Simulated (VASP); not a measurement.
Wanted: the native input for a VASP 6.6.1 run.

| Item | Value |
| --- | --- |
| Task | relaxation of cell and atoms |
| Functional | PBE |
| Potentials or basis | VASP PAW PBE potentials, release 64 (Al, Cu) |
| Cutoff | 600 eV |
| k mesh | 12 × 12 × 14 |
| Occupations | gaussian, width 0.1 eV |
| Spin | no spin polarisation |
| Dipole correction | no |
| Further INCAR settings | ALGO = Fast; EDIFF = 1e-06; IBRION = 2; EDIFFG = -0.01; NSW = 100; ISIF = 3 |

The structure of Al2Cu lies in POSCAR:

```
Al2Cu
1.0
    4.4132358624      0.0000000000      0.0000000000
   -2.2066179312      3.8219743698      0.0000000000
    0.0000000000      0.0000000000      2.8054523347
Al Cu
2 1
Direct
    0.3333333333      0.6666666667      0.5000000000
    0.6666666667      0.3333333333      0.5000000000
    0.0000000000      0.0000000000      0.0000000000
```

The input as run:

INCAR

```
ALGO = Fast ; EDIFF = 1E-6
EDIFFG = -0.01 ; ENCUT = 600
GGA = PE ; IBRION = 2
ISIF = 3 ; ISMEAR = 0
LASPH = T ; LCHARG = F
LREAL = F ; LWAVE = F
NELM = 80 ; NSW = 100
PREC = Accurate ; SIGMA = 0.1
```

KPOINTS

```
k-points
0
Gamma
  12 12 14
```

Potentials or basis: VASP PAW PBE potentials, release 64 (Al, Cu).

The run is started by

```console
$ cat potpaw_PBE.64/Al/POTCAR potpaw_PBE.64/Cu/POTCAR > POTCAR
$ mpirun -np 1 vasp_std > vasp.out
```

Results of the run:

| Property | Result |
| --- | --- |
| Relaxed volume | 15.74 Å³/atom |
| Relaxed cell | a = 4.523 Å, b = 4.523 Å, c = 2.665 Å, α = 90.00°, β = 90.00°, γ = 120.00° |
| Space group after relaxing (to 0.1 Å) | P6/mmm (No. 191) |
| Energy gained by relaxing | 20.1 meV/atom |
| Ionic steps | 11 |
| Pressure after relaxing | 0.0 GPa |
| Band gap on the k mesh | zero (an odd number of electrons rules out a gap without spin polarisation) |

Wall time 9.3 min on 1 thread of Intel(R) Xeon(R) Platinum 8259CL CPU @ 2.50GHz (Skylake/Cascade Lake) (shared host), peak memory 0.27 GiB.
